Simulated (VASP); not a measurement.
Write the native input for VASP 6.6.1 that does the following.

```
Task                   : single point
Functional             : LDA
Potentials or basis    : VASP PAW LDA potentials, release 64 (Ti_sv, Si)
Cutoff                 : 500 eV
k mesh                 : 9 × 9 × 7
Occupations            : fermi-dirac, width 0.05 eV
Spin                   : no spin polarisation
Dipole correction      : no
Further INCAR settings : ALGO = Normal; EDIFF = 1e-06; NBANDS = 15
```

The structure of TiSi lies in POSCAR:

```
TiSi
1.0
    1.7819854336     -2.0777562122      0.0000000000
    1.7819854336      2.0777562122      0.0000000000
    0.0000000000      0.0000000000      3.7323186266
Ti Si
1 1
Direct
    0.5000000000      0.5000000000      0.0000000000
    0.0000000000      0.0000000000      0.5000000000
```

One way to write it, as run:

INCAR

```
PREC = Accurate
ENCUT = 500
EDIFF = 1E-6
ISMEAR = -1
SIGMA = 0.05
LREAL = False
LASPH = True
NELM = 120
ALGO = Normal
ISIF = 2
LWAVE = False
LCHARG = False
GGA = CA
NBANDS = 15
GGA_COMPAT = False
```

KPOINTS

```
Automatic mesh
0
Gamma
  9 9 7
```

Potentials or basis: VASP PAW LDA potentials, release 64 (Ti_sv, Si).

Command:

```bash
$ cat potpaw_LDA.64/Ti_sv/POTCAR potpaw_LDA.64/Si/POTCAR > POTCAR
$ mpirun -np 1 vasp_std > vasp.out
```

It gave:

The pressure is 0.1 GPa and the band gap on the k mesh is zero (bands 8 and 9 overlap by 1.52 eV).

Run time: 36 s on 1 thread of Intel Xeon 8481C, on a shared host, peak memory 0.15 GiB.
